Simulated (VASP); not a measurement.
NiS:

```
CELL_PARAMETERS angstrom
3.45051 0.00000 0.00000
-1.72525 2.98823 0.00000
0.00000 0.00000 5.18962
ATOMIC_POSITIONS crystal
Ni 0.00000 0.00000 0.01250
Ni 0.00000 0.00000 0.51250
S 0.33333 0.66667 0.26250
S 0.66667 0.33333 0.76250
```

| Property | Result |
| --- | --- |
| Program | VASP 6.6.1 |
| Task | relaxation of cell and atoms |
| Functional | LDA |
| Potentials or basis | VASP PAW LDA potentials, release 64 (Ni, S) |
| Cutoff | 600 eV |
| k mesh | 15 × 15 × 8 |
| Occupations | gaussian, width 0.1 eV |
| Spin | no spin polarisation |

At the start: pressure -11.0 GPa; volume 13.38 Å³/atom.

Problem. Where does the relaxation end?

Solution. Over 8 steps the energy falls by 37.0 meV/atom and the volume is 12.40 Å³/atom (-7.3 %); space group P6_3/mmc (No. 194, to 0.1 Å) before and after.

The path:
| step | energy change (eV) | largest force (eV/Å) | pressure (GPa) | volume (Å³) |
| --- | --- | --- | --- | --- |
| 1 | 0.0000 | 0.0000 | -11.01 | 53.51 |
| 2 | -0.0449 | 0.0000 | 12.03 | 46.70 |
| 3 | -0.1461 | 0.0000 | -0.19 | 49.60 |
| 4 | -0.1461 | 0.0000 | 0.27 | 49.53 |
| 5 | -0.1474 | 0.0000 | 0.19 | 49.53 |
| 6 | -0.1479 | 0.0000 | 0.18 | 49.53 |
| 7 | -0.1479 | 0.0000 | -0.37 | 49.64 |
| 8 | -0.1479 | 0.0000 | -0.01 | 49.60 |

Final structure:
```
CELL_PARAMETERS angstrom
3.38141 0.00000 0.00000
-1.69070 2.92839 0.00000
0.00000 0.00000 5.00883
ATOMIC_POSITIONS crystal
Ni 0.00000 0.00000 0.01250
Ni 0.00000 0.00000 0.51250
S 0.33333 0.66667 0.26250
S 0.66667 0.33333 0.76250
```

Caveat: the run has no spin polarisation.

The LDA cell relaxation behind this (4 atoms in its input) took 13 min of wall time on one MPI rank of AMD EPYC 7R43 (Zen 3). Launch command: `mpirun -np 1 vasp_std > vasp.out`. The host was shared, so the time is rough.
